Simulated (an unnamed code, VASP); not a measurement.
# HfN: VASP beside the unnamed code

```xyz
10
Lattice="3.2160 0.0000 0.0000 -1.6080 2.7851 0.0000 0.0000 0.0000 13.1261" Properties=species:S:1:pos:R:3 pbc="T T T"
Hf    0.0000    0.0000    0.0000
Hf    0.0000    1.8568    2.6252
Hf    0.0000    0.0000    5.2505
Hf    0.0000    1.8568    7.8757
Hf    1.6080    0.9284   10.5009
N     1.6080    0.9284    1.3126
N     1.6080    0.9284    3.9378
N     1.6080    0.9284    6.5631
N     0.0000    0.0000    9.1883
N     0.0000    1.8568   11.8135
```

Alike in both runs: task relaxation of cell and atoms; functional PBE; k mesh 12 × 12 × 4; occupations gaussian, width 0.1 eV; no spin polarisation.

```csv
,VASP,unnamed code
version,VASP 6.6.1,unnamed code
potentials or method,"VASP PAW PBE potentials, release 64 (Hf_pv, N)","scalar-relativistic, plane waves, PAW"
plane-wave cutoff (eV),600,420
valence electrons in the cell,75,155
```

|  | VASP | unnamed code | unnamed code less VASP |
| --- | --- | --- | --- |
| gap on the k mesh at the Fermi level, each at its own relaxed structure (eV) | none | none | - |
| relaxed volume (Å³/atom) | 11.67 | 11.78 | +0.106 |

A gap of «none» marks a metal or a gap that the smearing closes. VASP's potentials hold 75 valence electrons a cell and the unnamed code's 155, so a difference there can come from the potentials and not from the codes.

Spin-orbit coupling is off throughout.

Wall times: PBE cell relaxation in the unnamed code, 8.3 min on one thread of Arm Neoverse V1. The times give a sense of scale, and aren't a controlled comparison. The hosts were shared, and the unnamed code was a development build.
